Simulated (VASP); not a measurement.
Runs of VASP 6.6.1 on BaF2. The structure is that of space group Fm-3m (No. 225), or close to it. The cells are those of the table. 

```csv
level,potentials or basis,cell,smearing,gap on the mesh (eV),pressure (GPa)
PBE,"VASP PAW PBE potentials, release 64 (Ba_sv, F)","a = 4.417 Å, angles 60.0°, 3 atoms",gaussian 0.02 eV,6.68,0.9
PBE,"VASP PAW PBE potentials, release 64 (Ba_sv, F)","a = 4.384 Å, angles 60.0°, 3 atoms",gaussian 0.1 eV,6.78,2.3
PBE,"VASP PAW PBE potentials, release 64 (Ba_sv, F)","a = 4.460 Å, angles 60.0°, 3 atoms",gaussian 0.02 eV,6.54,-0.7
LDA,"VASP PAW LDA potentials, release 64 (Ba_sv, F)","a = 4.447 Å, angles 60.0°, 3 atoms",gaussian 0.02 eV,6.22,-5.5
LDA,"VASP PAW LDA potentials, release 64 (Ba_sv, F)","a = 4.246 Å, angles 60.0°, 3 atoms",gaussian 0.02 eV,6.81,3.2
PBE,"VASP PAW PBE potentials, release 64 (Ba_sv, F)","a = 4.372 Å, angles 60.0°, 3 atoms",gaussian 0.02 eV,6.81,2.8
PBE,"VASP PAW PBE potentials, release 64 (Ba_sv, F)","a = 4.488 Å, angles 60.0°, 3 atoms",gaussian 0.02 eV,6.46,-1.6
PBE,"VASP PAW PBE potentials, release 64 (Ba_sv, F)","a = 4.503 Å, angles 60.0°, 3 atoms",gaussian 0.02 eV,6.42,(a)
PBE,"VASP PAW PBE potentials, release 64 (Ba_sv, F)","a = 4.559 Å, angles 60.0°, 3 atoms",gaussian 0.02 eV,6.25,-3.6
PBE,"VASP PAW PBE potentials, release 64 (Ba_sv, F)","a = 4.280 Å, angles 60.0°, 3 atoms",gaussian 0.02 eV,(b),7.8
```

Alike in all rows: task single point; no spin polarisation; k mesh 6 × 6 × 6; cutoff (eV) 600.

Question: Estimate the missing entries.

Answer: (a) -2.1; (b) 7.10.

Caveats: spin-orbit coupling is left out, which moves the levels of the heavy elements.

A k mesh can miss the band edges, and the runs leave out spin-orbit coupling on Ba.

Wall time of the runs with 3 atoms in the input: PBE single point (8 runs), 10 to 25 s each; LDA single point (2 runs), 21 to 22 s each. They ran on one MPI rank of Intel Xeon 6975P-C (Granite Rapids) or Intel Xeon Platinum 8488C (Sapphire Rapids). Launch command: `mpirun -np 1 vasp_std > vasp.out`. The times give a sense of scale, and aren't a controlled comparison. The hosts were shared with other jobs, which can slow a run.
